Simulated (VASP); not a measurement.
# BaTiO3: single point with PBE

Crystal: BaTiO3.

```xyz
5
Lattice="3.9777 0.0000 0.0000 0.0000 3.9777 0.0000 0.0000 0.0000 4.1336" Properties=species:S:1:pos:R:3 pbc="T T T"
Ba    0.0000    0.0000   -0.0257
Ti    1.9889    1.9889    1.9692
O     1.9889    1.9889    0.1445
O     1.9889    0.0000    2.1451
O     0.0000    1.9889    2.1451
```

| Property | Result |
| --- | --- |
| Program | VASP 6.6.1 |
| Task | single point |
| Functional | PBE |
| Potentials or basis | VASP PAW PBE potentials, release 64 (Ba_sv, Ti_sv, O_h) |
| Cutoff | 1340 eV |
| k mesh | 8 × 8 × 8 |
| Occupations | gaussian, width 0.05 eV |
| Spin | no spin polarisation |
| Dipole correction | no |
| Further INCAR settings | ALGO = Normal; EDIFF = 1e-06; NBANDS = 28 |

The pressure is 3.5 GPa, the largest force is 0.042 eV/Å and the band gap on the k mesh is 1.80 eV (least direct gap 2.31 eV).

Forces in eV/Å, atoms in the order of the input:
```
Ba   0.000  0.000  0.042
Ti   0.000  0.000  0.035
O    0.000  0.000 -0.038
O    0.000  0.000 -0.019
O    0.000  0.000 -0.019
```

Stress tensor (GPa, compression positive):
```
3.56 0.00 0.00
0.00 3.56 0.00
0.00 0.00 3.38
```

Levels at points of the mesh, in eV from the valence-band top:
| k point | band 17 | band 18 | band 19 | band 20 | band 21 | band 22 | band 23 | band 24 |
| --- | --- | --- | --- | --- | --- | --- | --- | --- |
| (0.00, 0.00, 0.00) | -1.29 | -0.75 | -0.51 | -0.51 | 1.80 | 2.33 | 2.33 | 4.06 |
| (0.50, 0.00, 0.00) | -1.95 | -1.72 | -1.41 | -1.20 | 2.43 | 3.49 | 3.57 | 4.12 |
| (0.50, 0.50, 0.00) | -1.95 | -1.12 | -1.12 | -0.07 | 3.61 | 3.61 | 3.96 | 4.32 |
| (0.00, 0.00, 0.50) | -2.04 | -2.01 | -0.73 | -0.73 | 1.94 | 3.50 | 3.50 | 4.06 |
| (0.50, 0.00, 0.50) | -1.81 | -1.10 | -1.04 | -0.43 | 3.51 | 3.53 | 3.81 | 4.86 |
| (0.50, 0.50, 0.50) | -2.57 | -0.35 | -0.35 | 0.00 | 4.06 | 4.06 | 4.15 | 6.16 |

Run time: 7.9 min on 1 thread of Intel(R) Xeon(R) Platinum 8259CL CPU @ 2.50GHz (Skylake/Cascade Lake), on a shared host, peak memory 0.73 GiB.

Caveat: the cell stands under pressure; spin-orbit coupling is left out, which moves the levels of the heavy elements. A k mesh can miss the band edges.
